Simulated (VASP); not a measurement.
# Mn2Cl (P4_2/mnm) in VASP: single point with PBE

Aim: the single point of Mn2Cl with PBE.

Everything below comes from runs of VASP 6.6.1. Logs are shortened: lines on timing, memory, paths and dates and some standing lists are left out, and cuts for length are marked.

### 1 The cell of the first run

It takes space group P4_2/mnm (No. 136, tetragonal). Conventional cell: a = 5.864 Å, b = 5.864 Å, c = 3.062 Å, α = 90.00°, β = 90.00°, γ = 90.00°. Within 3.1 Å of Mn (site symmetry m2m) lie 3 Cl at 2.25 to 2.44 Å and 2 Mn at 3.06 Å. Cl (site symmetry mmm) has 6 Mn at 2.25 to 2.44 Å and 2 Cl at 3.06 Å within 3.1 Å.

### 2 Single point, PBE, collinear spin, ferromagnetic start

INCAR

```
  PREC = Accurate
  ENCUT = 520
  EDIFF = 1E-6
  ISMEAR = 0
  SIGMA = 0.1
  LREAL = False
  LASPH = True
  NELM = 150
  ALGO = Normal
  ISIF = 2
  LWAVE = False
  LCHARG = False
  ISPIN = 2
  MAGMOM = 3.88 3.88 3.88 3.88 0 0
  LORBIT = 11
  LMAXMIX = 4
  GGA = PE
  NBANDS = 46
```

KPOINTS

```
Automatic mesh
0
Gamma
  4 4 6
```

POSCAR

```
Mn2Cl
1.0
    5.8638978062      0.0000000000      0.0000000000
    0.0000000000      5.8638978062      0.0000000000
    0.0000000000      0.0000000000      3.0624868648
Mn Cl
4 2
Direct
    0.2714200417      0.2714200417      0.0000000000
    0.2285799583      0.7714200417      0.5000000000
    0.7285799583      0.7285799583      0.0000000000
    0.7714200417      0.2285799583      0.5000000000
    0.0000000000      0.0000000000      0.0000000000
    0.5000000000      0.5000000000      0.5000000000
```

Potentials or basis: VASP PAW PBE potentials, release 64 (Mn_pv, Cl).

Command:

```sh
$ cat potpaw_PBE.64/Mn_pv/POTCAR potpaw_PBE.64/Cl/POTCAR > POTCAR
$ mpirun -np 1 vasp_std > vasp.out
```

OUTCAR:

```text
PREC = Accurate
   ENCUT = 520
   EDIFF = 1E-6
   ISMEAR = 0
   LREAL = False
   LASPH = True
   NELM = 150
   ISIF = 2
   ISPIN = 2
   LORBIT = 11
   GGA = PE

 ion  position               nearest neighbor table
   1  0.271  0.271  0.000-   5 2.25   6 2.44   6 2.44
   2  0.229  0.771  0.500-   6 2.25   5 2.44   5 2.44
   3  0.729  0.729  0.000-   5 2.25   6 2.44   6 2.44
   4  0.771  0.229  0.500-   6 2.25   5 2.44   5 2.44
   5  0.000  0.000  0.000-   1 2.25   3 2.25   2 2.44   4 2.44   2 2.44   4 2.44
   6  0.500  0.500  0.500-   2 2.25   4 2.25   3 2.44   1 2.44   1 2.44   3 2.44

  LATTYP: Found a simple tetragonal cell.
 ALAT       =     5.8638978062
 C/A-ratio  =     0.5222612955

  Lattice vectors:

 A1 = (   5.8638978062,   0.0000000000,   0.0000000000)
 A2 = (   0.0000000000,   5.8638978062,   0.0000000000)
 A3 = (   0.0000000000,   0.0000000000,   3.0624868648)

Analysis of symmetry for initial positions (statically):
=====================================================================
 Subroutine PRICEL returns:
 Original cell was already a primitive cell.

 Routine SETGRP: Setting up the symmetry group for a
 simple tetragonal supercell.

 Subroutine GETGRP returns: Found 16 space group operations
 (whereof  8 operations were pure point group operations)
 out of a pool of 16 trial point group operations.

The static configuration has the point symmetry D_2h.
 The point group associated with its full space group is D_4h.

Analysis of symmetry for dynamics (positions and initial velocities):
=====================================================================
 Subroutine PRICEL returns:
 Original cell was already a primitive cell.

 Routine SETGRP: Setting up the symmetry group for a
 simple tetragonal supercell.

 Subroutine GETGRP returns: Found 16 space group operations
 (whereof  8 operations were pure point group operations)
 out of a pool of 16 trial point group operations.

The dynamic configuration has the point symmetry D_2h.
 The point group associated with its full space group is D_4h.

Analysis of structural, dynamic, and magnetic symmetry:
=====================================================================
 Subroutine PRICEL returns:
 Original cell was already a primitive cell.

 Routine SETGRP: Setting up the symmetry group for a
 simple tetragonal supercell.

 Subroutine GETGRP returns: Found 16 space group operations
 (whereof  8 operations were pure point group operations)
 out of a pool of 16 trial point group operations.

[... 142 lines left out ...]
  volume of cell :      105.30
 maximum number of plane-waves:      2867
 NGX is ok and might be reduce to    48

 number of electron      65.9999941 magnetization      14.3336057

 Free energy of the ion-electron system (eV)
  ---------------------------------------------------
  ext. energy  EPLUGINS =         0.00000000
  ---------------------------------------------------
  free energy    TOTEN  =       -35.67308952 eV

  energy without entropy =      -35.66350654  energy(sigma->0) =      -35.66829803

 E-fermi :   6.8139     XC(G=0): -10.7559

 val. band max:        6.7830558287   @ k =   0.5000   0.5000   0.0000
 cond. band min:       6.8200582288   @ k =   0.5000   0.0000   0.3333
 fundamental gap:      0.0370024001
 Fermi energy:         6.8138652329

 spin component 1

 k-point     1 :       0.0000    0.0000    0.0000
  band No.  band energies     occupation
      1     -42.9841      1.00000
      2     -42.9641      1.00000
      3     -42.9641      1.00000
      4     -42.9476      1.00000
      5     -42.8917      1.00000
      6     -42.8869      1.00000
[... 1141 lines left out ...]
     44       9.2464      0.00000
     45       9.6498      0.00000
 Fermi energy:         6.8138652329

 spin component 2

 k-point     1 :       0.0000    0.0000    0.0000
  band No.  band energies     occupation
      1     -39.2920      1.00000
      2     -39.2647      1.00000
      3     -39.2647      1.00000
      4     -39.2445      1.00000
      5     -39.0873      1.00000
      6     -39.0690      1.00000
[... 1141 lines left out ...]
     44      10.4491      0.00000
     45      10.5494      0.00000
 [bands above 45 left out]

------------------------ aborting loop because EDIFF is reached ----------------------------------------

  FORCE on cell =-STRESS in cart. coord.  units (eV):
  Direction    XX          YY          ZZ          XY          YZ          ZX
  --------------------------------------------------------------------------------------
  -------------------------------------------------------------------------------------
  Total        0.2524711      0.2524711      0.0988833      0.0000000      0.0000000      0.0000000
  in kB        3.8412739      3.8412739      1.5044798      0.0000000      0.0000000      0.0000000
  external PRESSURE =       3.0623426 kB  Pullay stress =       0.0000000 kB

 VOLUME and BASIS-vectors are now :
 -----------------------------------------------------------------------------
  energy-cutoff  :      520.00
  volume of cell :      105.30
      direct lattice vectors                 reciprocal lattice vectors
     5.863897806  0.000000000  0.000000000     0.170535032  0.000000000  0.000000000
     0.000000000  5.863897806  0.000000000     0.000000000  0.170535032  0.000000000
     0.000000000  0.000000000  3.062486865     0.000000000  0.000000000  0.326532013

 POSITION                                       TOTAL-FORCE (eV/Angst)
 -----------------------------------------------------------------------------------
      1.59158      1.59158      0.00000        -0.007807     -0.007807      0.000000
      1.34037      4.52353      1.53124         0.007807     -0.007807      0.000000
      4.27232      4.27232      0.00000         0.007807      0.007807      0.000000
      4.52353      1.34037      1.53124        -0.007807      0.007807      0.000000
      0.00000      0.00000      0.00000         0.000000     -0.000000      0.000000
      2.93195      2.93195      1.53124         0.000000     -0.000000      0.000000
 -----------------------------------------------------------------------------------
    total drift:                                0.000000      0.000000     -0.000000

  FREE ENERGIE OF THE ION-ELECTRON SYSTEM (eV)
  ---------------------------------------------------
  free  energy   TOTEN  =       -35.6730895248 eV

  energy  without entropy=      -35.6635065408  energy(sigma->0) =      -35.66829803

 total charge

# of ion       s       p       d       tot
------------------------------------------
    1        0.211   6.150   5.145  11.506
    2        0.211   6.150   5.145  11.506
    3        0.211   6.150   5.145  11.506
    4        0.211   6.150   5.145  11.506
    5        1.599   3.521   0.000   5.120
    6        1.599   3.521   0.000   5.120
--------------------------------------------------
tot          4.041  31.641  20.580  56.262

 magnetization (x)

# of ion       s       p       d       tot
------------------------------------------
    1        0.010  -0.001   3.552   3.561
    2        0.010  -0.001   3.552   3.561
    3        0.010  -0.001   3.552   3.561
    4        0.010  -0.001   3.552   3.561
    5        0.010   0.015   0.000   0.025
    6        0.010   0.015   0.000   0.025
--------------------------------------------------
tot          0.059   0.027  14.209  14.295
```

OSZICAR:

```text
N       E                     dE             d eps       ncg     rms          rms(c)
DAV:   1     0.824615673630E+03    0.82462E+03   -0.36465E+04  4464   0.166E+03
DAV:   2     0.377809781771E+02   -0.78683E+03   -0.75015E+03  4422   0.497E+02
DAV:   3    -0.333452105325E+02   -0.71126E+02   -0.67695E+02  5088   0.151E+02
DAV:   4    -0.362682877055E+02   -0.29231E+01   -0.28997E+01  4972   0.290E+01
DAV:   5    -0.363269957426E+02   -0.58708E-01   -0.58684E-01  4990   0.460E+00    0.236E+01
DAV:   6    -0.358877906248E+02    0.43921E+00   -0.16647E+01  4790   0.290E+01    0.150E+01
DAV:   7    -0.356595188077E+02    0.22827E+00   -0.31668E+00  4694   0.141E+01    0.824E+00
DAV:   8    -0.356860241786E+02   -0.26505E-01   -0.21442E-01  4874   0.204E+00    0.438E+00
DAV:   9    -0.356690327687E+02    0.16991E-01   -0.36302E-02  4944   0.112E+00    0.714E-01
DAV:  10    -0.356724944346E+02   -0.34617E-02   -0.87467E-03  5072   0.469E-01    0.190E-01
DAV:  11    -0.356730257522E+02   -0.53132E-03   -0.16307E-03  5274   0.170E-01    0.753E-02
DAV:  12    -0.356730767068E+02   -0.50955E-04   -0.79913E-05  4854   0.503E-02    0.343E-02
DAV:  13    -0.356730890703E+02   -0.12363E-04   -0.17624E-05  4370   0.213E-02    0.191E-02
DAV:  14    -0.356730895248E+02   -0.45453E-06   -0.65973E-06  4302   0.160E-02
   1 F= -.35673090E+02 E0= -.35668298E+02  d E =-.958298E-02  mag=    14.3331
```

Wall time 3 min (1 thread of Intel Xeon 8481C, shared host); peak memory 0.36 GiB.

Results:

```
Free energy                                           : -35.6731 eV
Pressure                                              : 0.3 GPa
Largest force                                         : 0.011 eV/Å
Net moment                                            : 14.33 μB per cell
Site moments                                          : Mn +3.56; Cl +0.03 μB
Valence electrons inside the program's atomic spheres : Mn 11.51; Cl 5.12
```

Forces in eV/Å, atoms in the order of the input:
```
Mn  -0.008 -0.008  0.000
Mn   0.008 -0.008  0.000
Mn   0.008  0.008  0.000
Mn  -0.008  0.008  0.000
Cl   0.000  0.000  0.000
Cl   0.000  0.000  0.000
```

Stress tensor (GPa, compression positive):
```
0.38 0.00 0.00
0.00 0.38 0.00
0.00 0.00 0.15
```

Caveat: the run started ferromagnetic, and an antiferromagnetic order may lie lower in energy. With open d or f shells a metallic result of PBE can be an artefact of self-interaction; +U or a hybrid may open a gap.
